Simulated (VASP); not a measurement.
## MnRuC4N4: single point with PBE

Crystal: MnRuC4N4.

```
Mn Ru C N
1.0
     5.88435    0.00000    0.00000
     0.00000    5.88435    0.00000
     0.00000    0.00000    5.88435
Mn Ru C N
1 1 4 4
Cartesian
  2.9422 2.9422 2.9422
  0.0000 0.0000 0.0000
  1.0947 1.0947 1.0947
  1.0947 4.7897 4.7897
  4.7897 1.0947 4.7897
  4.7897 4.7897 1.0947
  1.7702 1.7702 1.7702
  1.7702 4.1142 4.1142
  4.1142 1.7702 4.1142
  4.1142 4.1142 1.7702
```

```json
{
 "Program": "VASP 6.6.1",
 "Task": "single point",
 "Functional": "PBE",
 "Potentials or basis": "VASP PAW PBE potentials, release 64 (Mn_pv, Ru_pv, C, N)",
 "Cutoff": "520 eV",
 "k mesh": "4 × 4 × 4",
 "Occupations": "gaussian, width 0.1 eV",
 "Spin": "collinear spin, ferromagnetic start",
 "Starting moments": "[4.0, 1.0, 0.0, 0.0, 0.0, 0.0, 0.0, 0.0, 0.0, 0.0] μB"
}
```

* Pressure: -1.0 GPa
* Largest force: 4.585 eV/Å
* Net moment: 0.00 μB per cell
* Valence electrons inside the program's atomic spheres: Mn 11.43; Ru 12.99; C 2.62; N 3.87

Forces on the atoms (eV/Å):
```
Mn   0.000  0.000  0.000
Ru   0.000  0.000  0.000
C   -0.985 -0.985 -0.985
C   -0.985  0.985  0.985
C    0.985 -0.985  0.985
C    0.985  0.985 -0.985
N    2.647  2.647  2.647
N    2.647 -2.647 -2.647
N   -2.647  2.647 -2.647
N   -2.647 -2.647  2.647
```

Levels at points of the mesh, in eV from the Fermi level:
Spin up:
```csv
k point,band 29,band 30,band 31,band 32,band 33,band 34,band 35,band 36
"(0.00, 0.00, 0.00)",-0.26,-0.26,-0.26,-0.14,-0.14,0.57,0.57,0.57
"(0.50, 0.00, 0.00)",-0.91,-0.46,-0.28,-0.28,0.44,0.64,0.89,0.89
"(0.50, 0.50, 0.00)",-0.84,-0.46,-0.12,-0.12,0.44,0.69,0.76,0.76
"(0.50, 0.50, 0.50)",-0.11,-0.11,0.00,0.00,0.00,0.53,0.53,0.53
```
Spin down:
```csv
k point,band 30,band 31,band 32,band 33,band 34,band 35
"(0.00, 0.00, 0.00)",-0.26,-0.26,-0.14,-0.14,0.57,0.57
"(0.50, 0.00, 0.00)",-0.46,-0.28,-0.28,0.44,0.64,0.89
"(0.50, 0.50, 0.00)",-0.47,-0.12,-0.12,0.45,0.69,0.76
"(0.50, 0.50, 0.50)",-0.11,0.00,0.00,0.00,0.53,0.53
```

It took 3.9 min on 1 thread of Intel(R) Xeon(R) Platinum 8488C (Sapphire Rapids), with other jobs on the host, peak memory 0.49 GiB.

Caveat: the moments typed at the start vanished in this run; forces of over 1 eV/Å act on the atoms, so gaps and moduli don't describe the material at rest. With open d or f shells a metallic result of PBE can be an artefact of self-interaction; +U or a hybrid may open a gap.
